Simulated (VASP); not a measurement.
Input of a VASP 6.6.1 run:

INCAR

```
SYSTEM = InP
PREC = Accurate
ENCUT = 500
EDIFF = 1E-6
ISMEAR = 0
SIGMA = 0.01
LREAL = .FALSE.
LASPH = .TRUE.
NELM = 120
ALGO = Normal
ISIF = 2
LWAVE = .FALSE.
LCHARG = .FALSE.
GGA = CA
NBANDS = 16
GGA_COMPAT = .FALSE.
```

Contents of KPOINTS:

```
Automatic mesh
0
G
  10 10 10
  0 0 0
```

File POSCAR:

```
InP
1.0
    0.0000000000      2.7519267636      2.7519267636
    2.7519267636      0.0000000000      2.7519267636
    2.7519267636      2.7519267636      0.0000000000
In P
1 1
Direct
    0.0000000000      0.0000000000      0.0000000000
    0.7500000000      0.7500000000      0.7500000000
```

Potentials or basis: VASP PAW LDA potentials, release 64 (In_d, P).

Command:

```bash
$ cat potpaw_LDA.64/In_d/POTCAR potpaw_LDA.64/P/POTCAR > POTCAR
$ mpirun -np 1 vasp_std > vasp.out
```

Predict the band gap on the k mesh.

1.23 eV (least direct gap 1.50 eV).

What does it give for the pressure?

18.0 GPa.

Caveat: the cell stands under pressure; spin-orbit coupling is left out, which moves the levels of the heavy elements. A k mesh can miss the band edges.

The LDA single point behind this (2 atoms in its input) took 15 s (wall time) on one MPI rank of Intel Xeon 8481C. The host was shared, so the time is rough.
